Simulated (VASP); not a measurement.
A run of VASP 6.6.1:

The input INCAR:

```
SYSTEM = Na2HF
ALGO = Normal
EDIFF = 1E-6
ENCUT = 520
GGA = PE
ISIF = 2
ISMEAR = 0
LASPH = .True.
LCHARG = .True.
LELF = .True.
LREAL = .False.
LVHAR = .True.
LWAVE = .False.
NBANDS = 32
NELM = 60
PREC = Accurate
SIGMA = 0.1
```

KPOINTS

```
k-points
0
Gamma
  4 4 4
  0 0 0
```

POSCAR

```
Na2HF
1.0
    3.2934277718      0.0000000000      0.0000000000
    0.0000000001      5.7043842319      0.0000000000
    0.0000000000      0.0000000000      5.7808303234
Na H F
4 2 2
Direct
    0.5000000000      0.1666666667      0.2538019910
    1.0000000000      0.6666666667      0.2538019910
    0.5000000000      0.1666666667      0.7461980090
    1.0000000000      0.6666666667      0.7461980090
    0.5000000000      0.5000000000      0.0000000000
    1.0000000000      0.0000000000      0.0000000000
    1.0000000000      0.3333333333      0.5000000000
    0.5000000000      0.8333333333      0.5000000000
```

Potentials or basis: VASP PAW PBE potentials, release 64 (Na_pv, H, F).

Command:

```console
$ cat potpaw_PBE.64/Na_pv/POTCAR potpaw_PBE.64/H/POTCAR potpaw_PBE.64/F/POTCAR > POTCAR
$ mpirun -np 1 vasp_std > vasp.out
```

Hardware: 1 thread of Intel(R) Xeon(R) 6975P-C (Granite Rapids) (shared host).

How long does it take, and how much memory?

It took 32 s on 1 thread of Intel(R) Xeon(R) 6975P-C (Granite Rapids), with other jobs on the host, peak memory 0.24 GiB. Counts: scf iterations 13, k points 27.
